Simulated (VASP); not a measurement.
Input of a VASP 6.6.1 run:

File INCAR:

```
PREC = Accurate ; ENCUT = 520
EDIFF = 1E-7 ; ISMEAR = -1
SIGMA = 0.05 ; LREAL = Auto
LASPH = T ; NELM = 80
ALGO = Normal ; ISIF = 2
LWAVE = F ; LCHARG = F
GGA = PE ; NBANDS = 84
```

KPOINTS

```
Automatic mesh
0
Gamma
  2 2 2
```

POSCAR

```
Si9O16
1.0
   -4.1738000000     -4.1738000000      0.0000000000
    4.1738000000     -4.1738000000      0.0000000000
    0.0000000000      0.0000000000      5.3326000000
Si O
9 16
Direct
    0.5100966710      0.5283039551      0.0002609130
    0.0243455792      0.4811345382      0.2442413467
    0.4829729004      0.3891417755      0.5002499614
    0.0244330961      0.4811402342      0.7563358734
   -0.0056561688     -0.0087828924      0.0002651771
    0.4821766749      0.0245426637      0.2359457397
   -0.0200711448     -0.0309350353      0.5002546616
    0.4821944534      0.0245103497      0.7645725310
    0.6633263902      0.6948866465      0.5003813491
    0.2028309054      0.4995686874      0.0003298193
   -0.0038641415      0.1812580486      0.2500272611
    0.8109204854      0.4954897552      0.0002864432
    0.0228325861      0.7877968198      0.2372482810
    0.2148746871      0.4753605246      0.5002552467
   -0.0038552941      0.1812679553      0.7505107224
    0.8611534721      0.4845943292      0.5003261021
    0.0228318255      0.7877900681      0.7632748215
    0.6959919025      0.0206891066      0.0002640506
    0.5045680880      0.7369832195      0.2239591075
    0.2908808963      0.0119012073      0.0002652169
    0.4784912632      0.3142948148      0.2063037679
    0.6413545041      0.1152719071      0.5001983537
    0.5044140808      0.7369805677      0.7766383016
    0.2900442273      0.0078490006      0.5002582755
    0.4784419600      0.3142967528      0.7941834763
```

Potentials or basis: VASP PAW PBE potentials, release 64 (Si, O).

Command:

```sh
$ cat potpaw_PBE.64/Si/POTCAR potpaw_PBE.64/O/POTCAR > POTCAR
$ mpirun -np 1 vasp_std > vasp.out
```

**Question.** Estimate the largest force.

**Answer.** 0.114 eV/Å.

**Question.** Estimate the pressure.

**Answer.** 50.0 GPa.

**Question.** What does it give for the band gap on the k mesh?

**Answer.** 2.48 eV.

Stress tensor (GPa, compression positive):
```
57.52  5.35 -0.01
 5.35 35.83  0.01
-0.01  0.01 56.69
```

Caveat: the k points lie up to 0.59 Å⁻¹ apart.

Cost: the PBE single point behind this (25 atoms in its input) took 2 min (wall time) on one MPI rank of Intel Xeon 6975P-C (Granite Rapids). The host was shared, so the time is rough.
